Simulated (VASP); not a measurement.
# InP (F-43m) in VASP: single point with PBEsol

Aim: the single point of InP with PBEsol.

Everything below comes from runs of VASP 6.6.1. Logs are shortened: lines on timing, memory, paths and dates and some standing lists are left out, and cuts for length are marked.

### 1 The cell of the first run

It takes space group F-43m (No. 216, cubic). Conventional cell: a = 5.878 Å, b = 5.878 Å, c = 5.878 Å, α = 90.00°, β = 90.00°, γ = 90.00°. Within 3.4 Å of In (site symmetry -43m) lie 4 P at 2.55 Å. P (site symmetry -43m) has 4 In at 2.55 Å within 3.4 Å.

### 2 Single point, PBEsol

Contents of INCAR:

```
ALGO = Normal
EDIFF = 1E-6
ENCUT = 500
GGA = PS
GGA_COMPAT = False
ISIF = 2
ISMEAR = 0
LASPH = True
LCHARG = False
LREAL = False
LWAVE = False
NBANDS = 16
NELM = 120
PREC = Accurate
SIGMA = 0.02
```

Contents of KPOINTS:

```
k-points
0
Gamma
  10 10 10
```

Contents of POSCAR:

```
InP
1.0
    0.0000000000      2.9392069938      2.9392069938
    2.9392069938      0.0000000000      2.9392069938
    2.9392069938      2.9392069938      0.0000000000
In P
1 1
Direct
    0.0000000000      0.0000000000      0.0000000000
    0.2500000000      0.2500000000      0.2500000000
```

Potentials or basis: VASP PAW PBE potentials, release 64 (In_d, P).

On the command line:

```bash
cat potpaw_PBE.64/In_d/POTCAR potpaw_PBE.64/P/POTCAR > POTCAR
mpirun -np 1 vasp_std > vasp.out
```

OUTCAR:

```text
EDIFF = 1E-6
   ENCUT = 500
   GGA = PS
   ISIF = 2
   ISMEAR = 0
   LASPH = True
   LREAL = False
   NELM = 120
   PREC = Accurate

 ion  position               nearest neighbor table
   1  0.000  0.000  0.000-   2 2.55   2 2.55   2 2.55   2 2.55
   2  0.250  0.250  0.250-   1 2.55   1 2.55   1 2.55   1 2.55

  LATTYP: Found a face centered cubic cell.
 ALAT       =     5.8784139876

  Lattice vectors:

 A1 = (   0.0000000000,   2.9392069938,   2.9392069938)
 A2 = (   2.9392069938,   0.0000000000,   2.9392069938)
 A3 = (   2.9392069938,   2.9392069938,   0.0000000000)

Analysis of symmetry for initial positions (statically):
=====================================================================
 Subroutine PRICEL returns:
 Original cell was already a primitive cell.

 Routine SETGRP: Setting up the symmetry group for a
 face centered cubic supercell.

 Subroutine GETGRP returns: Found 24 space group operations
 (whereof 24 operations were pure point group operations)
 out of a pool of 48 trial point group operations.

The static configuration has the point symmetry T_d .

Analysis of symmetry for dynamics (positions and initial velocities):
=====================================================================
 Subroutine PRICEL returns:
 Original cell was already a primitive cell.

 Routine SETGRP: Setting up the symmetry group for a
 face centered cubic supercell.

 Subroutine GETGRP returns: Found 24 space group operations
 (whereof 24 operations were pure point group operations)
 out of a pool of 48 trial point group operations.

The dynamic configuration has the point symmetry T_d .

 Subroutine INISYM returns: Found 24 space group operations
 (whereof 24 operations are pure point group operations),
 and found     1 'primitive' translations

----------------------------------------------------------------------------------------

                                     Primitive cell

  volume of cell :      50.7833

  direct lattice vectors                    reciprocal lattice vectors
     0.000000000  2.939206994  2.939206994    -0.170113912  0.170113912  0.170113912
     2.939206994  0.000000000  2.939206994     0.170113912 -0.170113912  0.170113912
     2.939206994  2.939206994  0.000000000     0.170113912  0.170113912 -0.170113912

  length of vectors
     4.156666393  4.156666393  4.156666393     0.294645939  0.294645939  0.294645939

  position of ions in fractional coordinates (direct lattice)
     0.000000000  0.000000000  0.000000000
     0.250000000  0.250000000  0.250000000

  ion indices of the primitive-cell ions
   primitive index   ion index
                 1           1
                 2           2

----------------------------------------------------------------------------------------

 KPOINTS: k-points

Automatic generation of k-mesh.
 Grid dimensions read from file:
 generate k-points for:   10   10   10

 Generating k-lattice:

  Cartesian coordinates                     Fractional coordinates (reciprocal lattice)
    -0.017011391  0.017011391  0.017011391     0.100000000  0.000000000  0.000000000
     0.017011391 -0.017011391  0.017011391     0.000000000  0.100000000  0.000000000
     0.017011391  0.017011391 -0.017011391     0.000000000  0.000000000  0.100000000

  Length of vectors
     0.029464594  0.029464594  0.029464594

  Shift w.r.t. Gamma in fractional coordinates (k-lattice)
     0.000000000  0.000000000  0.000000000

 Subroutine IBZKPT returns following result:
 ===========================================

 Found     47 irreducible k-points:

 Following reciprocal coordinates:
            Coordinates               Weight
  0.000000  0.000000  0.000000      1.000000
  0.100000  0.000000  0.000000      8.000000
  0.200000  0.000000  0.000000      8.000000
  0.300000  0.000000  0.000000      8.000000
  0.400000  0.000000  0.000000      8.000000
  0.500000  0.000000  0.000000      4.000000
[... 16 lines left out ...]
  0.300000  0.300000  0.000000      6.000000
  0.400000  0.300000  0.000000     24.000000
 [... further k-points ...]
   k-points           NKPTS =     47   k-points in BZ     NKDIM =     47   number of bands    NBANDS=     16
   number of dos      NEDOS =    301   number of ions     NIONS =      2
   total plane-waves  NPLWV =  27000
   dimension x,y,z NGX =    30 NGY =   30 NGZ =   30
   dimension x,y,z NGXF=    60 NGYF=   60 NGZF=   60
   ions per type =               1   1
   NGX,Y,Z   is equivalent  to a cutoff of  12.00, 12.00, 12.00 a.u.
   NGXF,Y,Z  is equivalent  to a cutoff of  24.00, 24.00, 24.00 a.u.
 SYSTEM =  unknown system
   PREC   = accura    normal or accurate (medium, high low for compatibility)
   ISTART =      0    job   : 0-new  1-cont  2-samecut
   ICHARG =      2    charge: 1-file 2-atom 10-const
   ISPIN  =      1    spin polarized calculation?
   LNONCOLLINEAR =      F non collinear calculations
   LSORBIT =      F    spin-orbit coupling
   LASPH  =      T    aspherical Exc in radial PAW
   ENCUT  =  500.0 eV  36.75 Ry    6.06 a.u.   7.58  7.58  7.58*2*pi/ulx,y,z
   NELM   =    120;   NELMIN=  2; NELMDL= -5     # of ELM steps
   EDIFF  = 0.1E-05   stopping-criterion for ELM
   LREAL  =      F    real-space projection
   EDIFFG = 0.1E-04   stopping-criterion for IOM
   NSW    =      0    number of steps for IOM
   IBRION =     -1    ionic relax: 0-MD 1-quasi-New 2-CG
   NFREE  =      0    steps in history (QN), initial steepest desc. (CG)
   ISIF   =      2    stress and relaxation
   ISYM   =      2    0-nonsym 1-usesym 2-fastsym
   POTIM  = 0.5000    time-step for ionic-motion
   TEBEG  =    0.0;   TEEND  =   0.0 temperature during run
   PSTRESS=    0.0 pullay stress
   NELECT =      18.0000    total number of electrons
   NUPDOWN=      -1.0000    fix difference up-down
   EMIN   =  10.00;   EMAX   =-10.00  energy-range for DOS
   EFERMI =   0.00;   METHOD = LEGACY
   ISMEAR =     0;   SIGMA  =   0.02  broadening in eV -4-tet -1-fermi 0-gaus
   EFERMI_NEDOS =   21; number of points for ismear=-14 and -15
   IALGO  =     38    algorithm
   IMIX   =      4    mixing-type and parameters
     AMIX     =   0.40;   BMIX     =  1.00
     AMIX_MAG =   1.60;   BMIX_MAG =  1.00
  volume/ion in A,a.u.               =      25.39       171.35
  Fermi-wavevector in a.u.,A,eV,Ry     =   1.158579  2.189396 18.263159  1.342304
  Thomas-Fermi vector in A             =   2.295179
   LORBIT       =      0    0 simple, 1 ext, 2 COOP (PROOUT), +10 PAW based schemes
   GGA     = PS    functional components
   LHFCALC =     F    Hartree Fock is set to
   AEXX    =    0.0000 exact exchange contribution
   IVDW    =     0    specifies the selected vdW correction
   LEPSILON=     F    determine dielectric tensor
   LRPA    =     F    only Hartree local field effects (RPA)
 non-spin polarized calculation
 Gauss-broadening in eV      SIGMA  =   0.02
  energy-cutoff  :      500.00
  volume of cell :       50.78
 maximum number of plane-waves:      1308
   NGX = 15   NGY = 15   NGZ = 15

 number of electron      18.0000005 magnetization

 Free energy of the ion-electron system (eV)
  ---------------------------------------------------
  ext. energy  EPLUGINS =         0.00000000
  ---------------------------------------------------
  free energy    TOTEN  =        -9.15667632 eV

  energy without entropy =       -9.15667632  energy(sigma->0) =       -9.15667632

 E-fermi :   5.0989     XC(G=0):  -9.4404

 val. band max:        4.9935320657   @ k =   0.0000   0.0000   0.0000
 cond. band min:       5.5610312735   @ k =   0.0000   0.0000   0.0000
 fundamental gap:      0.5674992078
 Fermi energy:         5.0988509094

 k-point     1 :       0.0000    0.0000    0.0000
  band No.  band energies     occupation
      1      -9.1364      2.00000
      2      -9.1364      2.00000
      3      -9.1364      2.00000
      4      -8.9861      2.00000
      5      -8.9861      2.00000
      6      -6.4933      2.00000
[... 8 lines left out ...]
     15      14.4096      0.00000
     16      14.4096      0.00000

 k-point     2 :       0.1000    0.0000    0.0000
  band No.  band energies     occupation
      1      -9.1487      2.00000
      2      -9.1316      2.00000
      3      -9.1316      2.00000
      4      -8.9862      2.00000
      5      -8.9862      2.00000
      6      -6.3789      2.00000
[... 8 lines left out ...]
     15      13.8951      0.00000
     16      13.8951      0.00000

 k-point     3 :       0.2000    0.0000    0.0000
  band No.  band energies     occupation
      1      -9.1797      2.00000
      2      -9.1198      2.00000
      3      -9.1198      2.00000
      4      -8.9852      2.00000
      5      -8.9852      2.00000
      6      -6.0502      2.00000
[... 8 lines left out ...]
     15      13.4659      0.00000
     16      14.1541      0.00000

 k-point     4 :       0.3000    0.0000    0.0000
  band No.  band energies     occupation
      1      -9.2159      2.00000
      2      -9.1078      2.00000
      3      -9.1078      2.00000
      4      -8.9813      2.00000
      5      -8.9813      2.00000
      6      -5.5576      2.00000
[... 8 lines left out ...]
     15      13.7547      0.00000
     16      13.7547      0.00000
[... 324 lines left out ...]
 k-point    22 :      -0.2000    0.2000    0.0000
  band No.  band energies     occupation
      1      -9.2260      2.00000
      2      -9.0997      2.00000
      3      -9.0982      2.00000
      4      -8.9910      2.00000
      5      -8.9781      2.00000
      6      -5.3910      2.00000
[... 8 lines left out ...]
     15      15.1446      0.00000
     16      16.1535      0.00000

 k-point    23 :       0.3000    0.3000    0.0000
  band No.  band energies     occupation
      1      -9.2643      2.00000
      2      -9.0700      2.00000
      3      -9.0700      2.00000
      4      -9.0176      2.00000
      5      -8.9635      2.00000
      6      -5.2462      2.00000
[... 8 lines left out ...]
     15      15.1609      0.00000
     16      17.6985      0.00000

 k-point    24 :       0.4000    0.3000    0.0000
  band No.  band energies     occupation
      1      -9.2836      2.00000
      2      -9.0610      2.00000
      3      -9.0577      2.00000
      4      -9.0212      2.00000
      5      -8.9599      2.00000
      6      -4.8276      2.00000
[... 8 lines left out ...]
     15      15.5817      0.00000
     16      17.5794      0.00000

 [... further k-points ...]

------------------------ aborting loop because EDIFF is reached ----------------------------------------

  FORCE on cell =-STRESS in cart. coord.  units (eV):
  Direction    XX          YY          ZZ          XY          YZ          ZX
  --------------------------------------------------------------------------------------
  -------------------------------------------------------------------------------------
  Total       -0.0048901     -0.0048901     -0.0048901      0.0000000      0.0000000      0.0000000
  in kB       -0.1542805     -0.1542805     -0.1542805      0.0000000      0.0000000      0.0000000
  external PRESSURE =      -0.1542805 kB  Pullay stress =       0.0000000 kB

 VOLUME and BASIS-vectors are now :
 -----------------------------------------------------------------------------
  energy-cutoff  :      500.00
  volume of cell :       50.78
      direct lattice vectors                 reciprocal lattice vectors
     0.000000000  2.939206994  2.939206994    -0.170113912  0.170113912  0.170113912
     2.939206994  0.000000000  2.939206994     0.170113912 -0.170113912  0.170113912
     2.939206994  2.939206994  0.000000000     0.170113912  0.170113912 -0.170113912

 POSITION                                       TOTAL-FORCE (eV/Angst)
 -----------------------------------------------------------------------------------
      0.00000      0.00000      0.00000         0.000000     -0.000000     -0.000000
      1.46960      1.46960      1.46960        -0.000000      0.000000      0.000000
 -----------------------------------------------------------------------------------
    total drift:                                0.000000      0.000000     -0.000000

  FREE ENERGIE OF THE ION-ELECTRON SYSTEM (eV)
  ---------------------------------------------------
  free  energy   TOTEN  =        -9.1566763174 eV

  energy  without entropy=       -9.1566763174  energy(sigma->0) =       -9.15667632
```

It took 33 s on 1 thread of Intel Xeon Platinum 8259CL at 2.50GHz (Skylake/Cascade Lake), shared host; peak memory 0.19 GiB.

Results:

- Free energy: -9.1567 eV
- Pressure: 0.0 GPa
- Band gap on the k mesh: 0.57 eV

Caveat: semilocal functionals underestimate gaps, and a narrow one can read as zero; the PAW data sets were made with another functional, which shifts forces and pressure a little; spin-orbit coupling is left out, which moves the levels of the heavy elements.
